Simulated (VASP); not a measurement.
# MnS (Fm-3m) in VASP: a series of runs

MnS is run at these levels: PBEsol; tasks: single point, relaxation of cell and atoms.

Everything below comes from runs of VASP 6.6.1. Logs are shortened: lines on timing, memory, paths and dates and some standing lists are left out, and cuts for length are marked.

### Step 1. The cell of the first run

The structure is cubic, space group Fm-3m (No. 225). The conventional cell has a = 4.938 Å, b = 4.938 Å, c = 4.938 Å, α = 90.00°, β = 90.00°, γ = 90.00°. Within 3.3 Å of Mn (site symmetry m-3m) lie 6 S at 2.47 Å. S (site symmetry m-3m) has 6 Mn at 2.47 Å within 3.3 Å.

### Step 2. Single point, PBEsol, collinear spin, ferromagnetic start

INCAR reads:

```
SYSTEM = MnS
PREC     = Accurate       ! precision mode
ENCUT    = 520            ! plane-wave cutoff, eV
EDIFF    = 1E-6           ! SCF threshold, eV
ISMEAR   = 0              ! smearing method
SIGMA    = 0.1            ! smearing width, eV
LREAL    = .FALSE.        ! projectors in reciprocal space
LASPH    = .TRUE.         ! aspherical terms in the spheres
NELM     = 150            ! most SCF steps
ALGO     = Normal         ! electronic algorithm
ISIF     = 2              ! what is computed and relaxed
LWAVE    = .FALSE.        ! write WAVECAR
LCHARG   = .TRUE.         ! write CHGCAR
ISPIN    = 2              ! spin polarisation
MAGMOM   = 4.57 0.15      ! initial moments
LORBIT   = 11             ! projections on sites
LMAXMIX  = 4              ! l up to which the mixer works
GGA      = PS             ! functional
LELF     = .TRUE.         ! ELF
LVHAR    = .TRUE.       
NBANDS   = 20             ! bands
```

KPOINTS reads:

```
Automatic mesh
0
G
  14 14 14
  0 0 0
```

POSCAR reads:

```
MnS
1.0
    0.0000000000      2.4687616166      2.4687616166
    2.4687616166      0.0000000000      2.4687616166
    2.4687616166      2.4687616166      0.0000000000
Mn S
1 1
Direct
    0.0000000000      0.0000000000      0.0000000000
    0.5000000000      0.5000000000      0.5000000000
```

Potentials or basis: VASP PAW PBE potentials, release 64 (Mn_pv, S).

On the command line:

```sh
$ cat potpaw_PBE.64/Mn_pv/POTCAR potpaw_PBE.64/S/POTCAR > POTCAR
$ mpirun -np 1 vasp_std > vasp.out
```

OUTCAR:

```text
SYSTEM = MnS
   PREC = Accurate
   ENCUT = 520
   EDIFF = 1E-6
   ISMEAR = 0
   LREAL = .FALSE.
   LASPH = .TRUE.
   NELM = 150
   ISIF = 2
   ISPIN = 2
   LORBIT = 11
   GGA = PS

 ion  position               nearest neighbor table
   1  0.000  0.000  0.000-   2 2.47   2 2.47   2 2.47   2 2.47   2 2.47   2 2.47
   2  0.500  0.500  0.500-   1 2.47   1 2.47   1 2.47   1 2.47   1 2.47   1 2.47

  LATTYP: Found a face centered cubic cell.
 ALAT       =     4.9375232332

  Lattice vectors:

 A1 = (   0.0000000000,   2.4687616166,   2.4687616166)
 A2 = (   2.4687616166,   0.0000000000,   2.4687616166)
 A3 = (   2.4687616166,   2.4687616166,   0.0000000000)

Analysis of symmetry for initial positions (statically):
=====================================================================
 Subroutine PRICEL returns:
 Original cell was already a primitive cell.

 Routine SETGRP: Setting up the symmetry group for a
 face centered cubic supercell.

 Subroutine GETGRP returns: Found 48 space group operations
 (whereof 48 operations were pure point group operations)
 out of a pool of 48 trial point group operations.

The static configuration has the point symmetry O_h .

Analysis of symmetry for dynamics (positions and initial velocities):
=====================================================================
 Subroutine PRICEL returns:
 Original cell was already a primitive cell.

 Routine SETGRP: Setting up the symmetry group for a
 face centered cubic supercell.

 Subroutine GETGRP returns: Found 48 space group operations
 (whereof 48 operations were pure point group operations)
 out of a pool of 48 trial point group operations.

The dynamic configuration has the point symmetry O_h .

Analysis of structural, dynamic, and magnetic symmetry:
=====================================================================
 Subroutine PRICEL returns:
 Original cell was already a primitive cell.

 Routine SETGRP: Setting up the symmetry group for a
 face centered cubic supercell.

 Subroutine GETGRP returns: Found 48 space group operations
 (whereof 48 operations were pure point group operations)
 out of a pool of 48 trial point group operations.

The overall configuration has the point symmetry O_h .

 Subroutine INISYM returns: Found 48 space group operations
 (whereof 48 operations are pure point group operations),
 and found     1 'primitive' translations

----------------------------------------------------------------------------------------

                                     Primitive cell

  volume of cell :      30.0931

  direct lattice vectors                    reciprocal lattice vectors
     0.000000000  2.468761617  2.468761617    -0.202530693  0.202530693  0.202530693
     2.468761617  0.000000000  2.468761617     0.202530693 -0.202530693  0.202530693
     2.468761617  2.468761617  0.000000000     0.202530693  0.202530693 -0.202530693

  length of vectors
     3.491356160  3.491356160  3.491356160     0.350793450  0.350793450  0.350793450

  position of ions in fractional coordinates (direct lattice)
     0.000000000  0.000000000  0.000000000
     0.500000000  0.500000000  0.500000000

  ion indices of the primitive-cell ions
   primitive index   ion index
                 1           1
                 2           2

----------------------------------------------------------------------------------------

 KPOINTS: Automatic mesh

Automatic generation of k-mesh.
 Grid dimensions read from file:
 generate k-points for:   14   14   14

 Generating k-lattice:

  Cartesian coordinates                     Fractional coordinates (reciprocal lattice)
    -0.014466478  0.014466478  0.014466478     0.071428571  0.000000000  0.000000000
     0.014466478 -0.014466478  0.014466478     0.000000000  0.071428571  0.000000000
     0.014466478  0.014466478 -0.014466478     0.000000000  0.000000000  0.071428571

  Length of vectors
     0.025056675  0.025056675  0.025056675

  Shift w.r.t. Gamma in fractional coordinates (k-lattice)
     0.000000000  0.000000000  0.000000000

 Subroutine IBZKPT returns following result:
 ===========================================

 Found    104 irreducible k-points:

 Following reciprocal coordinates:
            Coordinates               Weight
  0.000000  0.000000  0.000000      1.000000
  0.071429  0.000000  0.000000      8.000000
  0.142857  0.000000  0.000000      8.000000
  0.214286  0.000000  0.000000      8.000000
  0.285714  0.000000  0.000000      8.000000
  0.357143  0.000000  0.000000      8.000000
[... 16 lines left out ...]
  0.214286  0.142857  0.000000     24.000000
  0.285714  0.142857  0.000000     24.000000
 [... further k-points ...]
   k-points           NKPTS =    104   k-points in BZ     NKDIM =    104   number of bands    NBANDS=     20
   number of dos      NEDOS =    301   number of ions     NIONS =      2
   total plane-waves  NPLWV =  21952
   dimension x,y,z NGX =    28 NGY =   28 NGZ =   28
   dimension x,y,z NGXF=    56 NGYF=   56 NGZF=   56
   ions per type =               1   1
   NGX,Y,Z   is equivalent  to a cutoff of  13.33, 13.33, 13.33 a.u.
   NGXF,Y,Z  is equivalent  to a cutoff of  26.67, 26.67, 26.67 a.u.
 SYSTEM =  MnS
   PREC   = accura    normal or accurate (medium, high low for compatibility)
   ISTART =      0    job   : 0-new  1-cont  2-samecut
   ICHARG =      2    charge: 1-file 2-atom 10-const
   ISPIN  =      2    spin polarized calculation?
   LNONCOLLINEAR =      F non collinear calculations
   LSORBIT =      F    spin-orbit coupling
   LASPH  =      T    aspherical Exc in radial PAW
   ENCUT  =  520.0 eV  38.22 Ry    6.18 a.u.   6.49  6.49  6.49*2*pi/ulx,y,z
   NELM   =    150;   NELMIN=  2; NELMDL= -5     # of ELM steps
   EDIFF  = 0.1E-05   stopping-criterion for ELM
   LREAL  =      F    real-space projection
   EDIFFG = 0.1E-04   stopping-criterion for IOM
   NSW    =      0    number of steps for IOM
   IBRION =     -1    ionic relax: 0-MD 1-quasi-New 2-CG
   NFREE  =      0    steps in history (QN), initial steepest desc. (CG)
   ISIF   =      2    stress and relaxation
   ISYM   =      2    0-nonsym 1-usesym 2-fastsym
   POTIM  = 0.5000    time-step for ionic-motion
   TEBEG  =    0.0;   TEEND  =   0.0 temperature during run
   PSTRESS=    0.0 pullay stress
   NELECT =      19.0000    total number of electrons
   NUPDOWN=      -1.0000    fix difference up-down
   EMIN   =  10.00;   EMAX   =-10.00  energy-range for DOS
   EFERMI =   0.00;   METHOD = LEGACY
   ISMEAR =     0;   SIGMA  =   0.10  broadening in eV -4-tet -1-fermi 0-gaus
   EFERMI_NEDOS =   21; number of points for ismear=-14 and -15
   IALGO  =     38    algorithm
   IMIX   =      4    mixing-type and parameters
     AMIX     =   0.40;   BMIX     =  1.00
     AMIX_MAG =   1.60;   BMIX_MAG =  1.00
  volume/ion in A,a.u.               =      15.05       101.54
  Fermi-wavevector in a.u.,A,eV,Ry     =   1.404441  2.654009 26.836878  1.972455
  Thomas-Fermi vector in A             =   2.527002
   LORBIT       =     11    0 simple, 1 ext, 2 COOP (PROOUT), +10 PAW based schemes
   GGA     = PS    functional components
   LHFCALC =     F    Hartree Fock is set to
   AEXX    =    0.0000 exact exchange contribution
   IVDW    =     0    specifies the selected vdW correction
   LEPSILON=     F    determine dielectric tensor
   LRPA    =     F    only Hartree local field effects (RPA)
 spin polarized calculation
 Gauss-broadening in eV      SIGMA  =   0.10
  energy-cutoff  :      520.00
  volume of cell :       30.09
 maximum number of plane-waves:       869
 NGX is ok and might be reduce to    28

 number of electron      18.9999986 magnetization       4.1097904

 Free energy of the ion-electron system (eV)
  ---------------------------------------------------
  ext. energy  EPLUGINS =         0.00000000
  ---------------------------------------------------
  free energy    TOTEN  =       -14.98124536 eV

  energy without entropy =      -14.97363004  energy(sigma->0) =      -14.97743770

 E-fermi :   8.4121     XC(G=0): -11.6378

 val. band max:        8.4051638471   @ k =  -0.4286   0.2143   0.0000
 cond. band min:       8.4357888494   @ k =  -0.4286   0.2857   0.0000
 fundamental gap:      0.0306250023
 Fermi energy:         8.4120786527

 spin component 1

 k-point     1 :       0.0000    0.0000    0.0000
  band No.  band energies     occupation
      1     -41.8203      1.00000
      2     -41.8203      1.00000
      3     -41.8203      1.00000
      4      -7.3436      1.00000
      5       5.0318      1.00000
      6       5.0318      1.00000
[... 12 lines left out ...]
     19      21.0432      0.00000
     20      22.1792      0.00000
[... 507 lines left out ...]
 k-point    24 :       0.2857    0.1429    0.0000
  band No.  band energies     occupation
      1     -41.8296      1.00000
      2     -41.8230      1.00000
      3     -41.8227      1.00000
      4      -6.4774      1.00000
      5       2.4099      1.00000
      6       3.7250      1.00000
[... 12 lines left out ...]
     19      22.6499      0.00000
     20      25.5579      0.00000

 [... further k-points ...]

 spin component 2

 k-point     1 :       0.0000    0.0000    0.0000
  band No.  band energies     occupation
      1     -37.8534      1.00000
      2     -37.8534      1.00000
      3     -37.8534      1.00000
      4      -7.0536      1.00000
      5       6.5765      1.00000
      6       6.5765      1.00000
[... 12 lines left out ...]
     19      22.1251      0.00000
     20      23.6262      0.00000
[... 507 lines left out ...]
 k-point    24 :       0.2857    0.1429    0.0000
  band No.  band energies     occupation
      1     -37.8654      1.00000
      2     -37.8568      1.00000
      3     -37.8564      1.00000
      4      -6.2129      1.00000
      5       3.2041      1.00000
      6       4.8697      1.00000
[... 12 lines left out ...]
     19      23.4801      0.00000
     20      26.2717      0.00000

 [... further k-points ...]

------------------------ aborting loop because EDIFF is reached ----------------------------------------

  FORCE on cell =-STRESS in cart. coord.  units (eV):
  Direction    XX          YY          ZZ          XY          YZ          ZX
  --------------------------------------------------------------------------------------
  -------------------------------------------------------------------------------------
  Total        0.0554257      0.0554257      0.0554257      0.0000000      0.0000000     -0.0000000
  in kB        2.9508996      2.9508996      2.9508996      0.0000000      0.0000000     -0.0000000
  external PRESSURE =       2.9508996 kB  Pullay stress =       0.0000000 kB

 VOLUME and BASIS-vectors are now :
 -----------------------------------------------------------------------------
  energy-cutoff  :      520.00
  volume of cell :       30.09
      direct lattice vectors                 reciprocal lattice vectors
     0.000000000  2.468761617  2.468761617    -0.202530693  0.202530693  0.202530693
     2.468761617  0.000000000  2.468761617     0.202530693 -0.202530693  0.202530693
     2.468761617  2.468761617  0.000000000     0.202530693  0.202530693 -0.202530693

 POSITION                                       TOTAL-FORCE (eV/Angst)
 -----------------------------------------------------------------------------------
      0.00000      0.00000      0.00000        -0.000000      0.000000      0.000000
      2.46876      2.46876      2.46876         0.000000     -0.000000     -0.000000
 -----------------------------------------------------------------------------------
    total drift:                               -0.000000      0.000000      0.000000

  FREE ENERGIE OF THE ION-ELECTRON SYSTEM (eV)
  ---------------------------------------------------
  free  energy   TOTEN  =       -14.9812453641 eV

  energy  without entropy=      -14.9736300398  energy(sigma->0) =      -14.97743770

 total charge

# of ion       s       p       d       tot
------------------------------------------
    1        0.250   6.219   5.031  11.500
    2        1.322   2.396   0.000   3.719
--------------------------------------------------
tot          1.573   8.615   5.031  15.219

 magnetization (x)

# of ion       s       p       d       tot
------------------------------------------
    1        0.053   0.043   3.695   3.792
    2        0.026   0.034   0.000   0.060
--------------------------------------------------
tot          0.079   0.078   3.695   3.852
```

Wall time 81 s (1 thread of Intel Xeon 6975P-C (Granite Rapids), shared host); peak memory 0.24 GiB.

What came out:

| Item | Value |
| --- | --- |
| Free energy | -14.9812 eV |
| Pressure | 0.3 GPa |
| Net moment | 4.11 μB per cell |
| Site moments | Mn +3.79; S +0.06 μB |
| Valence electrons inside the program's atomic spheres | Mn 11.50; S 3.72 |

Levels at points of the mesh, in eV from the Fermi level:
Spin up:
| k point | band 10 | band 11 | band 12 | band 13 | band 14 | band 15 |
| --- | --- | --- | --- | --- | --- | --- |
| (0.00, 0.00, 0.00) | -2.05 | -2.05 | -2.05 | 3.01 | 8.99 | 8.99 |
| (0.50, 0.00, 0.00) | -2.13 | 1.12 | 1.12 | 2.85 | 5.50 | 5.50 |
| (0.50, 0.50, 0.00) | -2.39 | -2.39 | -1.73 | 1.26 | 5.73 | 11.54 |
Spin down:
| k point | band 5 | band 6 | band 7 | band 8 | band 9 | band 10 |
| --- | --- | --- | --- | --- | --- | --- |
| (0.00, 0.00, 0.00) | -1.84 | -1.84 | -1.84 | -0.27 | -0.27 | -0.27 |
| (0.50, 0.00, 0.00) | -7.54 | -4.09 | -4.09 | 1.02 | 1.02 | 1.31 |
| (0.50, 0.50, 0.00) | -6.58 | -3.70 | -3.70 | -1.72 | 0.42 | 1.34 |

Caveat: the PAW data sets were made with another functional, which shifts forces and pressure a little; a cell with one magnetic atom can't hold antiferromagnetic order, which such compounds often take; semilocal functionals often make such compounds metallic where correlation or magnetic order opens a gap, which also shifts bond lengths. With open d or f shells a metallic result of PBEsol can be an artefact of self-interaction; +U or a hybrid may open a gap.

[end of part 1 of 2]
